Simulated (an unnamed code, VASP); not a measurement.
# Al3GaSb4 in VASP and in the unnamed code

```
CELL_PARAMETERS angstrom
4.40517 0.00000 0.00000
0.00000 8.80197 0.00000
0.00000 0.00000 6.21326
ATOMIC_POSITIONS crystal
Al 0.50000 0.24964 0.49993
Al 0.00000 0.50000 0.99958
Al 0.50000 0.75036 0.49993
Ga 0.00000 0.00000 0.00011
Sb 0.00000 0.24980 0.25013
Sb 0.50000 0.50000 0.74965
Sb 0.00000 0.75020 0.25013
Sb 0.50000 0.00000 0.75054
```

Alike in both runs: functional PBE; k mesh 6 × 4 × 6; occupations gaussian, width 0.02 eV; no spin polarisation.

The unnamed code relaxed the structure, and its values are those at the end. VASP's run is a single point on that final structure, the one shown.

```csv
,VASP,unnamed code
version,VASP 6.6.1,unnamed code
potentials or method,"VASP PAW PBE potentials, release 64 (Al, Ga_d, Sb), cutoff 520 eV","scalar-relativistic, plane waves, PAW"
valence electrons in the cell,42,82
```

```tsv
	VASP	unnamed code	unnamed code less VASP
gap on the k mesh at the Fermi level (eV)	0.70	0.71	+0.006
least direct gap on the mesh (eV)	0.78	0.78	-0.001
pressure (GPa)	0.2	0.0	-0.15
rms of the force components (eV/Å)	0.003	0.001	-0.0029
```

VASP's potentials hold 42 valence electrons a cell and the unnamed code's 82, so a difference there can come from the potentials and not from the codes.

Spin-orbit coupling is off throughout.

How long it took:

- unnamed code: 7.2 min of wall time on 1 thread of an Intel Xeon at 2.5 GHz (Skylake/Cascade Lake), started by `dft run input.yaml --threads 1 --pin off --max-ram 2560MiB --backend cpu --events-out ev --progress --plain --runs-dir out`.

Each run was timed once on a shared host, so it is rough. The unnamed code's time covers its whole relaxation, of 5 steps. The unnamed code was a development build. These times show the scale of the cost.
